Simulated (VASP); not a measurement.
# CoO (R-3m) in VASP: a series of runs

The runs below take CoO through relaxation of shape and atoms at fixed volume, with PBE+U.

All numbers are computed with VASP 6.6.1; they aren't measurements. Logs are shortened: lines on timing, memory, paths and dates and some standing lists are left out, and cuts for length are marked.

### Step 1. The cell of the first run

It takes space group R-3m (No. 166, trigonal). Conventional cell: a = 2.945 Å, b = 2.945 Å, c = 7.111 Å, α = 90.00°, β = 90.00°, γ = 120.00°. Co (site symmetry -3m) has 6 O at 2.07 Å within 2.7 Å. O (site symmetry -3m) has 6 Co at 2.07 Å within 2.7 Å.

### Step 2. Relaxation of shape and atoms at fixed volume, PBE+U, collinear spin, ferromagnetic start (8.90 Å³/atom)

File INCAR:

```
SYSTEM = CoO
PREC = Accurate ; ENCUT = 700
EDIFF = 1E-7 ; ISMEAR = 0
SIGMA = 0.02 ; LREAL = .False.
LASPH = .True. ; NELM = 200
ALGO = Normal ; ISIF = 4
LWAVE = .False. ; LCHARG = .False.
ISPIN = 2 ; MAGMOM = 2.88 0.24
LORBIT = 11 ; LMAXMIX = 4
LDAU = .True. ; LDAUTYPE = 2
LDAUL = 2 -1 ; LDAUU = 3.32 0
LDAUJ = 0 0 ; LDAUPRINT = 1
GGA = PE ; IBRION = 2
NSW = 50 ; EDIFFG = -0.01
GGA_COMPAT = .False. ; NELMIN = 4
```

File KPOINTS:

```
Automatic mesh
0
Gamma
  12 12 12
  0 0 0
```

File POSCAR:

```
CoO
1.0
    1.4726408144      0.8502295706      2.3703201762
   -1.4726408144      0.8502295706      2.3703201762
    0.0000000000     -1.7004591412      2.3703201762
Co O
1 1
Direct
    0.0000000000      0.0000000000      0.0000000000
    0.5000000000      0.5000000000      0.5000000000
```

Potentials or basis: VASP PAW PBE potentials, release 64 (Co_sv, O).

The run is started by

```
$ cat potpaw_PBE.64/Co_sv/POTCAR potpaw_PBE.64/O/POTCAR > POTCAR
$ mpirun -np 1 vasp_std > vasp.out
```

OUTCAR:

```text
SYSTEM = CoO
   PREC = Accurate
   ENCUT = 700
   EDIFF = 1E-7
   ISMEAR = 0
   LREAL = .False.
   LASPH = .True.
   NELM = 200
   ISIF = 4
   ISPIN = 2
   LORBIT = 11
   GGA = PE
   IBRION = 2
   NSW = 50
   EDIFFG = -0.01
   NELMIN = 4

 ion  position               nearest neighbor table
   1  0.000  0.000  0.000-   2 2.07   2 2.07   2 2.07   2 2.07   2 2.07   2 2.07
   2  0.500  0.500  0.500-   1 2.07   1 2.07   1 2.07   1 2.07   1 2.07   1 2.07

  LATTYP: Found a trigonal (rhomboedric) cell.
 ALAT       =     2.9171868347
 COS(alpha) =     0.4903228408

  Lattice vectors:

 A1 = (   1.4726408144,   0.8502295706,   2.3703201762)
 A2 = (  -1.4726408144,   0.8502295706,   2.3703201762)
 A3 = (   0.0000000000,  -1.7004591412,   2.3703201762)

Analysis of symmetry for initial positions (statically):
=====================================================================
 Subroutine PRICEL returns:
 Original cell was already a primitive cell.

 Routine SETGRP: Setting up the symmetry group for a
 trigonal (rhombohedral) supercell.

 Subroutine GETGRP returns: Found 12 space group operations
 (whereof 12 operations were pure point group operations)
 out of a pool of 12 trial point group operations.

The static configuration has the point symmetry D_3d.

Analysis of symmetry for dynamics (positions and initial velocities):
=====================================================================
 Subroutine PRICEL returns:
 Original cell was already a primitive cell.

 Routine SETGRP: Setting up the symmetry group for a
 trigonal (rhombohedral) supercell.

 Subroutine GETGRP returns: Found 12 space group operations
 (whereof 12 operations were pure point group operations)
 out of a pool of 12 trial point group operations.

The dynamic configuration has the point symmetry D_3d.

Analysis of structural, dynamic, and magnetic symmetry:
=====================================================================
 Subroutine PRICEL returns:
 Original cell was already a primitive cell.

 Routine SETGRP: Setting up the symmetry group for a
 trigonal (rhombohedral) supercell.

 Subroutine GETGRP returns: Found 12 space group operations
 (whereof 12 operations were pure point group operations)
 out of a pool of 12 trial point group operations.

The overall configuration has the point symmetry D_3d.

 Subroutine INISYM returns: Found 12 space group operations
 (whereof 12 operations are pure point group operations),
 and found     1 'primitive' translations

----------------------------------------------------------------------------------------

                                     Primitive cell

  volume of cell :      17.8070

  direct lattice vectors                    reciprocal lattice vectors
     1.472640814  0.850229571  2.370320176     0.339526105  0.196025488  0.140627978
    -1.472640814  0.850229571  2.370320176    -0.339526105  0.196025488  0.140627978
     0.000000000 -1.700459141  2.370320176     0.000000000 -0.392050976  0.140627978

  length of vectors
     2.917186835  2.917186835  2.917186835     0.416509539  0.416509539  0.416509539

  position of ions in fractional coordinates (direct lattice)
     0.000000000  0.000000000  0.000000000
     0.500000000  0.500000000  0.500000000

  ion indices of the primitive-cell ions
   primitive index   ion index
                 1           1
                 2           2

----------------------------------------------------------------------------------------

 KPOINTS: Automatic mesh

Automatic generation of k-mesh.
 Grid dimensions read from file:
 generate k-points for:   12   12   12

 Generating k-lattice:

  Cartesian coordinates                     Fractional coordinates (reciprocal lattice)
     0.028293842  0.016335457  0.011718998     0.083333333  0.000000000  0.000000000
[... 63 lines left out ...]
   IBRION =      2    ionic relax: 0-MD 1-quasi-New 2-CG
   NFREE  =      1    steps in history (QN), initial steepest desc. (CG)
   ISIF   =      4    stress and relaxation
   ISYM   =      2    0-nonsym 1-usesym 2-fastsym
   POTIM  = 0.5000    time-step for ionic-motion
   TEBEG  =    0.0;   TEEND  =   0.0 temperature during run
   PSTRESS=    0.0 pullay stress
   NELECT =      23.0000    total number of electrons
   NUPDOWN=      -1.0000    fix difference up-down
   EMIN   =  10.00;   EMAX   =-10.00  energy-range for DOS
   EFERMI =   0.00;   METHOD = LEGACY
   ISMEAR =     0;   SIGMA  =   0.02  broadening in eV -4-tet -1-fermi 0-gaus
   EFERMI_NEDOS =   21; number of points for ismear=-14 and -15
   IALGO  =     38    algorithm
   IMIX   =      4    mixing-type and parameters
     AMIX     =   0.40;   BMIX     =  1.00
     AMIX_MAG =   1.60;   BMIX_MAG =  1.00
  volume/ion in A,a.u.               =       8.90        60.08
  Fermi-wavevector in a.u.,A,eV,Ry     =   1.782873  3.369141 43.247957  3.178635
  Thomas-Fermi vector in A             =   2.847174
   LORBIT       =     11    0 simple, 1 ext, 2 COOP (PROOUT), +10 PAW based schemes
 LDA+U is selected, type is set to LDAUTYPE =  2
   angular momentum for each species LDAUL =     2   -1
   U (eV)           for each species LDAUU =   3.3  0.0
   J (eV)           for each species LDAUJ =   0.0  0.0
   GGA     = PE    functional components
   LHFCALC =     F    Hartree Fock is set to
   AEXX    =    0.0000 exact exchange contribution
   IVDW    =     0    specifies the selected vdW correction
   LEPSILON=     F    determine dielectric tensor
   LRPA    =     F    only Hartree local field effects (RPA)
 conjugate gradient relaxation of ions
 spin polarized calculation
 Gauss-broadening in eV      SIGMA  =   0.02
  energy-cutoff  :      700.00
  volume of cell :       17.81
 maximum number of plane-waves:       763
 NGX is ok and might be reduce to    28

--------------------------------------- Ionic step        1  -------------------------------------------

 number of electron      22.9999993 magnetization       3.0000121

 Free energy of the ion-electron system (eV)
  ---------------------------------------------------
  ext. energy  EPLUGINS =         0.00000000
  ---------------------------------------------------
  free energy    TOTEN  =       -11.12220317 eV

  energy without entropy =      -11.12184468  energy(sigma->0) =      -11.12202392

------------------------ aborting loop because EDIFF is reached ----------------------------------------

  FORCE on cell =-STRESS in cart. coord.  units (eV):
  Direction    XX          YY          ZZ          XY          YZ          ZX
  --------------------------------------------------------------------------------------
  -------------------------------------------------------------------------------------
  Total        2.2663542      2.2663542      2.0804274      0.0000000      0.0000000      0.0000000
  in kB      203.9140125    203.9140125    187.1853449      0.0000000      0.0000000      0.0000000
  external PRESSURE =     198.3377900 kB  Pullay stress =       0.0000000 kB
[... 125 lines left out ...]
  FREE ENERGIE OF THE ION-ELECTRON SYSTEM (eV)
  ---------------------------------------------------
  free  energy   TOTEN  =       -11.1240084855 eV

  energy  without entropy=      -11.1238374783  energy(sigma->0) =      -11.12392298

atom =   1  type =  1  l = 2

 onsite density matrix

spin component  1

  0.9378 -0.0000  0.0000 -0.0164 -0.0000
 -0.0000  0.9471  0.0000  0.0000 -0.0164
  0.0000  0.0000  0.9201  0.0000 -0.0000
 -0.0164  0.0000  0.0000  0.9471  0.0000
 -0.0000 -0.0164 -0.0000  0.0000  0.9378

spin component  2

  0.4057  0.0000 -0.0000  0.1361  0.0000
  0.0000  0.1636 -0.0000 -0.0000  0.1361
 -0.0000 -0.0000  0.9016  0.0000 -0.0000
  0.1361 -0.0000  0.0000  0.1636 -0.0000
  0.0000  0.1361 -0.0000 -0.0000  0.4057

 occupancies and eigenvectors

  o =  0.1025  v =  0.0000  0.0000  0.0000  0.0000  0.0000  0.0000 -0.9123  0.0000 -0.0000  0.4096      0.0000  0.0000  0.0000  0.0000  0.0000  0.0000  0.0000  0.0000  0.0000  0.0000
  o =  0.1025  v =  0.0000  0.0000  0.0000  0.0000  0.0000 -0.4096  0.0000 -0.0000  0.9123  0.0000      0.0000  0.0000  0.0000  0.0000  0.0000  0.0000  0.0000  0.0000  0.0000  0.0000
  o =  0.4668  v =  0.0000  0.0000  0.0000  0.0000  0.0000  0.0000  0.4096  0.0000 -0.0000  0.9123      0.0000  0.0000  0.0000  0.0000  0.0000  0.0000  0.0000  0.0000  0.0000  0.0000
  o =  0.4668  v =  0.0000  0.0000  0.0000  0.0000  0.0000 -0.9123  0.0000  0.0000 -0.4096 -0.0000      0.0000  0.0000  0.0000  0.0000  0.0000  0.0000  0.0000  0.0000  0.0000  0.0000
  o =  0.9016  v =  0.0000  0.0000  0.0000  0.0000  0.0000  0.0000 -0.0000  1.0000  0.0000 -0.0000      0.0000  0.0000  0.0000  0.0000  0.0000  0.0000  0.0000  0.0000  0.0000  0.0000
  o =  0.9201  v =  0.0000  0.0000  1.0000  0.0000  0.0000  0.0000  0.0000  0.0000  0.0000  0.0000      0.0000  0.0000  0.0000  0.0000  0.0000  0.0000  0.0000  0.0000  0.0000  0.0000
  o =  0.9254  v =  0.0000 -0.6029  0.0000  0.0000 -0.7978  0.0000  0.0000  0.0000  0.0000  0.0000      0.0000  0.0000  0.0000  0.0000  0.0000  0.0000  0.0000  0.0000  0.0000  0.0000
  o =  0.9254  v = -0.7978 -0.0000  0.0000 -0.6029 -0.0000  0.0000  0.0000  0.0000  0.0000  0.0000      0.0000  0.0000  0.0000  0.0000  0.0000  0.0000  0.0000  0.0000  0.0000  0.0000
  o =  0.9595  v =  0.0000  0.7978  0.0000  0.0000 -0.6029  0.0000  0.0000  0.0000  0.0000  0.0000      0.0000  0.0000  0.0000  0.0000  0.0000  0.0000  0.0000  0.0000  0.0000  0.0000
  o =  0.9595  v =  0.6029 -0.0000  0.0000 -0.7978 -0.0000  0.0000  0.0000  0.0000  0.0000  0.0000      0.0000  0.0000  0.0000  0.0000  0.0000  0.0000  0.0000  0.0000  0.0000  0.0000

--------------------------------------- Ionic step        5  -------------------------------------------

 number of electron      22.9999987 magnetization       2.9999998

 Free energy of the ion-electron system (eV)
  ---------------------------------------------------
  ext. energy  EPLUGINS =         0.00000000
  ---------------------------------------------------
  free energy    TOTEN  =       -11.12440268 eV

  energy without entropy =      -11.12423666  energy(sigma->0) =      -11.12431967

 E-fermi :  10.1023     XC(G=0): -13.1572

 val. band max:       10.1004125964   @ k =  -0.4167   0.0833   0.0833
 cond. band min:      10.1118086190   @ k =  -0.2500   0.2500   0.1667
 fundamental gap:      0.0113960225
 Fermi energy:        10.1022893413

 spin component 1

 k-point     1 :       0.0000    0.0000    0.0000
  band No.  band energies     occupation
      1     -86.8775      1.00000
      2     -50.2970      1.00000
      3     -50.2970      1.00000
      4     -49.7816      1.00000
      5     -10.6220      1.00000
      6       5.2274      1.00000
[... 984 lines left out ...]
  FREE ENERGIE OF THE ION-ELECTRON SYSTEM (eV)
  ---------------------------------------------------
  free  energy   TOTEN  =       -11.1244026765 eV

  energy  without entropy=      -11.1242366602  energy(sigma->0) =      -11.12431967

 reached required accuracy - stopping structural energy minimisation

 total charge

# of ion       s       p       d       tot
------------------------------------------
    1        2.155   6.080   6.704  14.938
    2        1.548   3.505   0.000   5.053
--------------------------------------------------
tot          3.703   9.585   6.704  19.992

 magnetization (x)

# of ion       s       p       d       tot
------------------------------------------
    1        0.014   0.012   2.645   2.671
    2        0.028   0.238   0.000   0.266
--------------------------------------------------
tot          0.042   0.250   2.645   2.937
```

It took 8.4 min on 1 thread of Intel Xeon 6975P-C (Granite Rapids), shared host; peak memory 0.28 GiB.

Results:

* Free energy: -11.1244 eV
* Energy gained by relaxing: 1.1 meV/atom
* Ionic steps: 5
* Pressure after relaxing: 19.5 GPa
* Band gap on the k mesh: zero (filled and empty bands overlap)
* Net moment: 3.00 μB per cell
* Site moments: Co +2.67; O +0.27 μB
* Valence electrons inside the program's atomic spheres: Co 14.94; O 5.05

Step by step:
| step | energy change (eV) | largest force (eV/Å) | pressure (GPa) | volume (Å³) |
| --- | --- | --- | --- | --- |
| 1 | 0.0000 | 0.0000 | 19.83 | 17.81 |
| 2 | -0.0006 | 0.0000 | 19.81 | 17.81 |
| 3 | -0.0017 | 0.0000 | 19.65 | 17.81 |
| 4 | -0.0018 | 0.0000 | 19.20 | 17.81 |
| 5 | -0.0022 | 0.0000 | 19.47 | 17.81 |

Final structure:
```yaml
crystal:
  lattice:
    - [1.48819, 0.85921, 2.32105]
    - [-1.48819, 0.85921, 2.32105]
    - [0.00000, -1.71841, 2.32105]
  atoms:
    - { symbol: Co, position: [0.00000, 0.00000, 0.00000] }
    - { symbol: O, position: [0.50000, 0.50000, 0.50000] }
```

Eigenvalues of the final occupation matrices:
```tsv
site	spin	trace	eigenvalues
site 1 d	1	4.69	0.92 0.93 0.93 0.96 0.96
site 1 d	2	2.04	0.10 0.10 0.47 0.47 0.90
```

Caveat: a cell with one magnetic atom can't hold antiferromagnetic order, which such compounds often take. The state reached can hang on the start; a lower one may exist.

### Step 3. Relaxation of shape and atoms at fixed volume, PBE+U, collinear spin, ferromagnetic start (9.81 Å³/atom)

This run uses another cell than the first one, of 9.81 Å³/atom.

File INCAR:

```
ALGO     = Normal         # electronic algorithm
EDIFF    = 1E-7           # SCF threshold, eV
EDIFFG   = -0.01          # ionic threshold
ENCUT    = 700            # plane-wave cutoff, eV
GGA      = PE             # functional
GGA_COMPAT= False        
IBRION   = 2              # ionic algorithm
ISIF     = 4              # what is computed and relaxed
ISMEAR   = 0              # smearing method
ISPIN    = 2              # spin polarisation
LASPH    = True           # aspherical terms in the spheres
LCHARG   = False          # write CHGCAR
LDAU     = True           # DFT+U
LDAUJ    = 0 0          
LDAUL    = 2 -1           # shell
LDAUPRINT= 1            
LDAUTYPE = 2            
LDAUU    = 3.32 0         # U, eV
LMAXMIX  = 4              # l up to which the mixer works
LORBIT   = 11             # projections on sites
LREAL    = False          # projectors in reciprocal space
LWAVE    = False          # write WAVECAR
MAGMOM   = 2.88 0.24      # initial moments
NELM     = 200            # most SCF steps
NELMIN   = 4            
NSW      = 50             # ionic steps
PREC     = Accurate       # precision mode
SIGMA    = 0.02           # smearing width, eV
```

File KPOINTS:

```
k-points
0
Gamma
  12 12 12
```

File POSCAR:

```
CoO
1.0
    1.5212240641      0.8782791229      2.4485183736
   -1.5212240641      0.8782791229      2.4485183736
    0.0000000000     -1.7565582458      2.4485183736
Co O
1 1
Direct
    0.0000000000      0.0000000000      0.0000000000
    0.5000000000      0.5000000000      0.5000000000
```

Potentials or basis: VASP PAW PBE potentials, release 64 (Co_sv, O).

The run is started by

```
$ cat potpaw_PBE.64/Co_sv/POTCAR potpaw_PBE.64/O/POTCAR > POTCAR
$ mpirun -np 1 vasp_std > vasp.out
```

Run time: 5 min. Hardware: 1 thread of Intel Xeon 6975P-C (Granite Rapids), shared host; peak memory 0.29 GiB.

The run converged. Its results:

| Quantity | Value |
| --- | --- |
| Free energy | -11.2253 eV |
| Energy gained by relaxing | 0.1 meV/atom |
| Ionic steps | 3 |
| Pressure after relaxing | -1.7 GPa |
| Band gap on the k mesh | zero (filled and empty bands overlap) |
| Net moment | 3.00 μB per cell |
| Site moments | Co +2.68; O +0.25 μB |
| Valence electrons inside the program's atomic spheres | Co 14.88; O 5.00 |

The path:
| step | energy change (eV) | largest force (eV/Å) | pressure (GPa) | volume (Å³) |
| --- | --- | --- | --- | --- |
| 1 | 0.0000 | 0.0000 | -1.69 | 19.63 |
| 2 | -0.0001 | 0.0000 | -1.69 | 19.63 |
| 3 | -0.0003 | 0.0000 | -1.72 | 19.63 |

Final structure:
```yaml
crystal:
  lattice:
    - [1.52493, 0.88042, 2.43663]
    - [-1.52493, 0.88042, 2.43663]
    - [0.00000, -1.76084, 2.43663]
  atoms:
    - { symbol: Co, position: [0.00000, 0.00000, 0.00000] }
    - { symbol: O, position: [0.50000, 0.50000, 0.50000] }
```

Levels at points of the mesh, in eV from the Fermi level:
Spin up:
```
           k point  band 10  band 11  band 12  band 13  band 14  band 15  band 16  band 17
(0.00, 0.00, 0.00)    -3.86    -2.93    -2.93    -2.76     0.93    16.75    17.30    17.30
(0.50, 0.00, 0.00)    -3.46    -3.04    -0.57    -0.54     5.05     9.16    13.20    13.58
(0.50, 0.50, 0.00)    -4.00    -3.94    -3.77    -3.19     5.68     9.81    11.17    15.38
(0.50, 0.50, 0.50)    -4.01    -2.48    -0.56    -0.56     4.93     9.49    12.93    12.93
```
Spin down:
| k point | band 7 | band 8 | band 9 | band 10 | band 11 | band 12 | band 13 | band 14 |
| --- | --- | --- | --- | --- | --- | --- | --- | --- |
| (0.00, 0.00, 0.00) | -2.45 | -2.36 | -2.32 | -0.89 | -0.89 | 1.45 | 1.45 | 1.45 |
| (0.50, 0.00, 0.00) | -4.23 | -4.12 | -1.36 | 0.00 | 0.50 | 3.75 | 3.86 | 5.31 |
| (0.50, 0.50, 0.00) | -3.74 | -3.58 | -2.70 | -0.49 | 0.29 | 2.05 | 2.31 | 6.62 |
| (0.50, 0.50, 0.50) | -4.36 | -4.36 | -1.01 | 0.38 | 0.38 | 3.78 | 3.78 | 5.18 |

Eigenvalues of the final occupation matrices:
```csv
site,spin,trace,eigenvalues
site 1 d,1,4.68,0.92 0.93 0.93 0.95 0.95
site 1 d,2,2.02,0.09 0.09 0.47 0.47 0.91
```

Caveat: a cell with one magnetic atom can't hold antiferromagnetic order, which such compounds often take. The state reached can hang on the start; a lower one may exist.
